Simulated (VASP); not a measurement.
A run of VASP 6.6.1 is set up as follows.

Contents of INCAR:

```
SYSTEM = SiO2
  PREC = Accurate
  ENCUT = 520
  EDIFF = 1E-6
  ISMEAR = 0
  SIGMA = 0.01
  LREAL = .FALSE.
  LASPH = .TRUE.
  NELM = 120
  ALGO = Normal
  ISIF = 2
  LWAVE = .FALSE.
  LCHARG = .FALSE.
  LDIPOL = .TRUE.
  IDIPOL = 3
  DIPOL = 0.5 0.5 0.323
  GGA = PE
  NBANDS = 15
  GGA_COMPAT = .FALSE.
  NELMDL = -8
```

KPOINTS

```
Automatic mesh
0
G
  9 9 1
  0 0 0
```

File POSCAR:

```
SiO2
1.0
    2.6720959543      0.0000000000      0.0000000000
   -1.3360479772      2.3141029778      0.0000000000
    0.0000000000      0.0000000000     27.8288401864
Si O
1 2
Direct
    0.0000000000      0.0000000000      0.3234055009
    0.3333333333      0.6666666667      0.3558377648
    0.6666666667      0.3333333333      0.2909732370
```

Potentials or basis: VASP PAW PBE potentials, release 64 (Si, O).

Run with:

```console
$ cat potpaw_PBE.64/Si/POTCAR potpaw_PBE.64/O/POTCAR > POTCAR
$ mpirun -np 1 vasp_std > vasp.out
```

(1) Predict the largest force.

(2) Predict the band gap on the k mesh.

## Answers

(1) 0.592 eV/Å.

(2) 6.98 eV (least direct gap 7.57 eV).

The PBE single point behind this (3 atoms in its input) took 46 s of wall time on one MPI rank of Intel Xeon (Emerald Rapids). The host was shared with other jobs, which can slow a run.
